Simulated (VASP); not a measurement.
Ga3CuAg5Sn2Au: single point with PBE

The system is Ga3CuAg5Sn2Au.

```
Cu Ga Ag Sn Au
1.0
    -4.33890   -4.45840   -0.00794
    -0.04753    4.51386    4.45026
    -3.85027    3.96184   -3.85071
Cu Ga Ag Sn Au
1 3 5 2 1
Direct
  0.51813 0.97458 0.01612
  0.93455 0.95299 0.01310
  0.64861 0.83850 0.34639
  0.18535 0.84900 0.30672
  0.85191 0.16482 0.68378
  0.65039 0.30539 0.31814
  0.50241 0.51695 0.00304
  0.99275 0.53027 0.98841
  0.33821 0.68172 0.66965
  0.37631 0.16767 0.69984
  0.15734 0.33665 0.32375
  0.85874 0.69936 0.62625
```

| Item | Value |
| --- | --- |
| Program | VASP 6.6.1 |
| Task | single point |
| Functional | PBE |
| Potentials or basis | VASP PAW PBE potentials, release 64 (Cu, Ga_d, Ag, Sn_d, Au) |
| Cutoff | 520 eV |
| k mesh | 3 × 3 × 2, shifted |
| Occupations | gaussian, width 0.1 eV |
| Spin | no spin polarisation |
| Dipole correction | no |
| Further INCAR settings | ALGO = Fast; EDIFF = 1e-07; NBANDS = 84; ISYM = 0 |

```json
{
  "Pressure": "-0.1 GPa",
  "Largest force": "0.029 eV/Å",
  "Band gap on the k mesh": "zero (bands 72 and 73 overlap by 0.56 eV)"
}
```

Forces on the atoms (eV/Å):
```
Cu  -0.014 -0.002 -0.008
Ga   0.026  0.011  0.006
Ga   0.001 -0.002  0.007
Ga  -0.018  0.015  0.004
Ag   0.006 -0.001  0.006
Ag  -0.004 -0.009  0.001
Ag  -0.010  0.003  0.008
Ag  -0.001 -0.012 -0.007
Ag   0.000 -0.007 -0.006
Sn   0.019  0.004 -0.001
Sn  -0.005 -0.005 -0.008
Au  -0.002  0.005 -0.001
```

Stress tensor (GPa, compression positive):
```
-0.08  0.02 -0.06
 0.02 -0.04 -0.01
-0.06 -0.01 -0.04
```

Levels at points of the mesh, in eV from the Fermi level:
```csv
k point,band 69,band 70,band 71,band 72,band 73,band 74,band 75,band 76
"(0.00, 0.00, 0.25)",-1.84,-1.47,-1.14,-0.54,-0.36,-0.06,0.26,1.76
```

It took 7.9 min on 1 thread of Intel(R) Xeon(R) Platinum 8375C CPU @ 2.90GHz (Ice Lake), on a shared host, peak memory 0.43 GiB.

Caveat: the k points lie up to 0.47 Å⁻¹ apart, too coarse for converged energies and pressures of a metal; spin-orbit coupling is left out, which moves the levels of the heavy elements.
